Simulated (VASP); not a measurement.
# TmHgCl (P4/mmm) in VASP: further runs, part 2 of 3

VASP 6.6.1.

**3. Single point, PBE**

The input, INCAR:

```
SYSTEM = TmHgCl
PREC = Accurate
ENCUT = 500
EDIFF = 1E-6
ISMEAR = 1
SIGMA = 0.1
LREAL = .False.
LASPH = .True.
NELM = 200
ALGO = Normal
ISIF = 2
LWAVE = .False.
LCHARG = .False.
GGA = PE
NBANDS = 21
GGA_COMPAT = .False.
LMAXMIX = 6
```

The input, KPOINTS:

```
regular mesh
0
Gamma
  12 12 8
  0 0 0
```

The input, POSCAR:

```
TmHgCl
1.0
    3.6795354910      0.0000000000      0.0000000000
    0.0000000000      3.6795354910      0.0000000000
    0.0000000000      0.0000000000      6.3181553893
Tm Hg Cl
1 1 1
Direct
    0.0000000000      0.0000000000      0.0000000000
    0.5000000000      0.5000000000      0.5000000000
    0.5000000000      0.5000000000      0.0000000000
```

Potentials or basis: VASP PAW PBE potentials, release 64 (Tm_3, Hg, Cl), 4f in core.

On the command line:

```sh
cat potpaw_PBE.64/Tm_3/POTCAR potpaw_PBE.64/Hg/POTCAR potpaw_PBE.64/Cl/POTCAR > POTCAR
mpirun -np 1 vasp_std > vasp.out
```

OUTCAR:

```text
SYSTEM = TmHgCl
   PREC = Accurate
   ENCUT = 500
   EDIFF = 1E-6
   ISMEAR = 1
   LREAL = .False.
   LASPH = .True.
   NELM = 200
   ISIF = 2
   GGA = PE

 ion  position               nearest neighbor table
   1  0.000  0.000  0.000-   3 2.60   3 2.60   3 2.60   3 2.60
   2  0.500  0.500  0.500-   3 3.16   3 3.16
   3  0.500  0.500  0.000-   1 2.60   1 2.60   1 2.60   1 2.60   2 3.16   2 3.16

  LATTYP: Found a simple tetragonal cell.
 ALAT       =     3.6795354910
 C/A-ratio  =     1.7171067937

  Lattice vectors:

 A1 = (   3.6795354910,   0.0000000000,   0.0000000000)
 A2 = (   0.0000000000,   3.6795354910,   0.0000000000)
 A3 = (   0.0000000000,   0.0000000000,   6.3181553893)

Analysis of symmetry for initial positions (statically):
=====================================================================
 Subroutine PRICEL returns:
 Original cell was already a primitive cell.

 Routine SETGRP: Setting up the symmetry group for a
 simple tetragonal supercell.

 Subroutine GETGRP returns: Found 16 space group operations
 (whereof 16 operations were pure point group operations)
 out of a pool of 16 trial point group operations.

The static configuration has the point symmetry D_4h.

Analysis of symmetry for dynamics (positions and initial velocities):
=====================================================================
 Subroutine PRICEL returns:
 Original cell was already a primitive cell.

 Routine SETGRP: Setting up the symmetry group for a
 simple tetragonal supercell.

 Subroutine GETGRP returns: Found 16 space group operations
 (whereof 16 operations were pure point group operations)
 out of a pool of 16 trial point group operations.

The dynamic configuration has the point symmetry D_4h.

 Subroutine INISYM returns: Found 16 space group operations
 (whereof 16 operations are pure point group operations),
 and found     1 'primitive' translations

----------------------------------------------------------------------------------------

                                     Primitive cell

  volume of cell :      85.5414

  direct lattice vectors                    reciprocal lattice vectors
     3.679535491  0.000000000  0.000000000     0.271773435  0.000000000  0.000000000
     0.000000000  3.679535491  0.000000000     0.000000000  0.271773435  0.000000000
     0.000000000  0.000000000  6.318155389     0.000000000  0.000000000  0.158274043

  length of vectors
     3.679535491  3.679535491  6.318155389     0.271773435  0.271773435  0.158274043

  position of ions in fractional coordinates (direct lattice)
     0.000000000  0.000000000  0.000000000
     0.500000000  0.500000000  0.500000000
     0.500000000  0.500000000  0.000000000

  ion indices of the primitive-cell ions
   primitive index   ion index
                 1           1
                 2           2
                 3           3

----------------------------------------------------------------------------------------

 KPOINTS: regular mesh

Automatic generation of k-mesh.
 Grid dimensions read from file:
 generate k-points for:   12   12    8

 Generating k-lattice:

  Cartesian coordinates                     Fractional coordinates (reciprocal lattice)
     0.022647786  0.000000000  0.000000000     0.083333333  0.000000000  0.000000000
     0.000000000  0.022647786  0.000000000     0.000000000  0.083333333  0.000000000
     0.000000000  0.000000000  0.019784255     0.000000000  0.000000000  0.125000000

  Length of vectors
     0.022647786  0.022647786  0.019784255

  Shift w.r.t. Gamma in fractional coordinates (k-lattice)
     0.000000000  0.000000000  0.000000000

 Subroutine IBZKPT returns following result:
 ===========================================

 Found    140 irreducible k-points:

 Following reciprocal coordinates:
            Coordinates               Weight
  0.000000  0.000000  0.000000      1.000000
  0.083333  0.000000  0.000000      4.000000
  0.166667  0.000000  0.000000      4.000000
  0.250000  0.000000  0.000000      4.000000
  0.333333  0.000000  0.000000      4.000000
  0.416667  0.000000  0.000000      4.000000
[... 16 lines left out ...]
  0.333333  0.333333  0.000000      4.000000
  0.416667  0.333333  0.000000      8.000000
 [... further k-points ...]
   k-points           NKPTS =    140   k-points in BZ     NKDIM =    140   number of bands    NBANDS=     21
   number of dos      NEDOS =    301   number of ions     NIONS =      3
   total plane-waves  NPLWV =  37632
   dimension x,y,z NGX =    28 NGY =   28 NGZ =   48
   dimension x,y,z NGXF=    56 NGYF=   56 NGZF=   96
   ions per type =               1   1   1
   NGX,Y,Z   is equivalent  to a cutoff of  12.65, 12.65, 12.63 a.u.
   NGXF,Y,Z  is equivalent  to a cutoff of  25.30, 25.30, 25.26 a.u.
 SYSTEM =  TmHgCl
   PREC   = accura    normal or accurate (medium, high low for compatibility)
   ISTART =      0    job   : 0-new  1-cont  2-samecut
   ICHARG =      2    charge: 1-file 2-atom 10-const
   ISPIN  =      1    spin polarized calculation?
   LNONCOLLINEAR =      F non collinear calculations
   LSORBIT =      F    spin-orbit coupling
   LASPH  =      T    aspherical Exc in radial PAW
   ENCUT  =  500.0 eV  36.75 Ry    6.06 a.u.   6.71  6.71 11.52*2*pi/ulx,y,z
   NELM   =    200;   NELMIN=  2; NELMDL= -5     # of ELM steps
   EDIFF  = 0.1E-05   stopping-criterion for ELM
   LREAL  =      F    real-space projection
[... 7 lines left out ...]
   TEBEG  =    0.0;   TEEND  =   0.0 temperature during run
   PSTRESS=    0.0 pullay stress
   NELECT =      28.0000    total number of electrons
   NUPDOWN=      -1.0000    fix difference up-down
   EMIN   =  10.00;   EMAX   =-10.00  energy-range for DOS
   EFERMI =   0.00;   METHOD = LEGACY
   ISMEAR =     1;   SIGMA  =   0.10  broadening in eV -4-tet -1-fermi 0-gaus
   EFERMI_NEDOS =   21; number of points for ismear=-14 and -15
   IALGO  =     38    algorithm
   IMIX   =      4    mixing-type and parameters
     AMIX     =   0.40;   BMIX     =  1.00
     AMIX_MAG =   1.60;   BMIX_MAG =  1.00
  volume/ion in A,a.u.               =      28.51       192.42
  Fermi-wavevector in a.u.,A,eV,Ry     =   1.128242  2.132067 17.319249  1.272929
  Thomas-Fermi vector in A             =   2.264931
   LORBIT       =      0    0 simple, 1 ext, 2 COOP (PROOUT), +10 PAW based schemes
   GGA     = PE    functional components
   LHFCALC =     F    Hartree Fock is set to
   AEXX    =    0.0000 exact exchange contribution
   IVDW    =     0    specifies the selected vdW correction
   LEPSILON=     F    determine dielectric tensor
   LRPA    =     F    only Hartree local field effects (RPA)
 non-spin polarized calculation
 Methfessel and Paxton  Order N= 1 SIGMA  =   0.10
  energy-cutoff  :      500.00
  volume of cell :       85.54
 maximum number of plane-waves:      2196
 NGX is ok and might be reduce to    28
   NGX = 13   NGY = 13   NGZ = 23

 number of electron      27.9999996 magnetization

 Free energy of the ion-electron system (eV)
  ---------------------------------------------------
  ext. energy  EPLUGINS =         0.00000000
  ---------------------------------------------------
  free energy    TOTEN  =        -7.77882673 eV

  energy without entropy =       -7.77740793  energy(sigma->0) =       -7.77835379

 E-fermi :   3.2833     XC(G=0):  -9.2580

 val. band max:        3.2735539118   @ k =   0.5000   0.3333   0.2500
 cond. band min:       3.2857886177   @ k =   0.1667   0.0833   0.2500
 fundamental gap:      0.0122347060
 Fermi energy:         3.2832760548

 k-point     1 :       0.0000    0.0000    0.0000
  band No.  band energies     occupation
      1     -23.7784      2.00000
      2     -23.7669      2.00000
      3     -23.7669      2.00000
      4     -16.0100      2.00000
      5      -3.8682      2.00000
      6      -3.3410      2.00000
[... 13 lines left out ...]
     20       5.2828     -0.00000
     21      10.0895      0.00000

 k-point     2 :       0.0833    0.0000    0.0000
  band No.  band energies     occupation
      1     -23.7908      2.00000
      2     -23.7770      2.00000
      3     -23.7643      2.00000
      4     -15.9593      2.00000
      5      -3.8724      2.00000
      6      -3.5882      2.00000
[... 520 lines left out ...]
 k-point    24 :       0.4167    0.3333    0.0000
  band No.  band energies     occupation
      1     -23.9853      2.00000
      2     -23.9128      2.00000
      3     -23.7457      2.00000
      4     -15.5935      2.00000
      5      -4.7910      2.00000
      6      -4.1914      2.00000
[... 13 lines left out ...]
     20       6.9955      0.00000
     21       7.6553      0.00000

 [... further k-points ...]

------------------------ aborting loop because EDIFF is reached ----------------------------------------

  FORCE on cell =-STRESS in cart. coord.  units (eV):
  Direction    XX          YY          ZZ          XY          YZ          ZX
  --------------------------------------------------------------------------------------
  -------------------------------------------------------------------------------------
  Total        0.1868104      0.1868104      0.0043993      0.0000000      0.0000000      0.0000000
  in kB        3.4989313      3.4989313      0.0823987      0.0000000      0.0000000      0.0000000
  external PRESSURE =       2.3600871 kB  Pullay stress =       0.0000000 kB

 VOLUME and BASIS-vectors are now :
 -----------------------------------------------------------------------------
  energy-cutoff  :      500.00
  volume of cell :       85.54
      direct lattice vectors                 reciprocal lattice vectors
     3.679535491  0.000000000  0.000000000     0.271773435  0.000000000  0.000000000
     0.000000000  3.679535491  0.000000000     0.000000000  0.271773435  0.000000000
     0.000000000  0.000000000  6.318155389     0.000000000  0.000000000  0.158274043

 POSITION                                       TOTAL-FORCE (eV/Angst)
 -----------------------------------------------------------------------------------
      0.00000      0.00000      0.00000         0.000000      0.000000      0.000000
      1.83977      1.83977      3.15908         0.000000      0.000000      0.000000
      1.83977      1.83977      0.00000         0.000000      0.000000      0.000000
 -----------------------------------------------------------------------------------
    total drift:                                0.000000      0.000000      0.000000

  FREE ENERGIE OF THE ION-ELECTRON SYSTEM (eV)
  ---------------------------------------------------
  free  energy   TOTEN  =        -7.7788267250 eV

  energy  without entropy=       -7.7774079265  energy(sigma->0) =       -7.77835379
```

OSZICAR:

```text
N       E                     dE             d eps       ncg     rms          rms(c)
DAV:   1     0.228007098696E+03    0.22801E+03   -0.12065E+04  5976   0.120E+03
DAV:   2     0.152769374491E+02   -0.21273E+03   -0.20307E+03  6262   0.367E+02
DAV:   3    -0.667541076553E+01   -0.21952E+02   -0.21035E+02  8262   0.934E+01
DAV:   4    -0.779148161102E+01   -0.11161E+01   -0.11100E+01  7344   0.213E+01
DAV:   5    -0.783054935752E+01   -0.39068E-01   -0.39040E-01  8618   0.368E+00    0.176E+01
DAV:   6    -0.776811242435E+01    0.62437E-01   -0.17500E-01  9274   0.350E+00    0.107E+01
DAV:   7    -0.778276010356E+01   -0.14648E-01   -0.10373E-01  9726   0.247E+00    0.762E-01
DAV:   8    -0.777854153794E+01    0.42186E-02   -0.21278E-02  9351   0.126E+00    0.177E-01
DAV:   9    -0.777878318399E+01   -0.24165E-03   -0.22243E-03  7108   0.303E-01    0.503E-02
DAV:  10    -0.777880579719E+01   -0.22613E-04   -0.10880E-04  8144   0.709E-02    0.282E-02
DAV:  11    -0.777882560541E+01   -0.19808E-04   -0.27486E-05  6972   0.334E-02    0.889E-03
DAV:  12    -0.777882664724E+01   -0.10418E-05   -0.24619E-06  5994   0.125E-02    0.456E-03
DAV:  13    -0.777882672501E+01   -0.77771E-07   -0.82584E-07  4438   0.722E-03
   1 F= -.77788267E+01 E0= -.77783538E+01  d E =-.141880E-02
```

stdout:

```text
POSCAR found type information on POSCAR TmHgCl
 POSCAR found :  3 types and       3 ions
 scaLAPACK will be used
 LDA part: xc-table for (Slater+PW92), standard interpolation
 POSCAR, INCAR and KPOINTS ok, starting setup
 FFT: planning ... GRIDC
 FFT: planning ... GRID_SOFT
 FFT: planning ... GRID
 WAVECAR not read
 entering main loop
```

Wall time 1.7 min (1 thread of AMD EPYC 9R45 (Zen 5), shared host); peak memory 0.35 GiB.

What came out:

```
Free energy            : -7.7788 eV
Pressure               : 0.2 GPa
Band gap on the k mesh : zero (bands 14 and 15 overlap by 2.10 eV)
```

Stress tensor (GPa, compression positive):
```
0.35 0.00 0.00
0.00 0.35 0.00
0.00 0.00 0.01
```

Caveat: spin-orbit coupling is left out, which moves the levels of the heavy elements; the 4f electrons are frozen in the core, so they carry no moment and show no levels; the run has no spin polarisation.

[end of part 2 of 3]
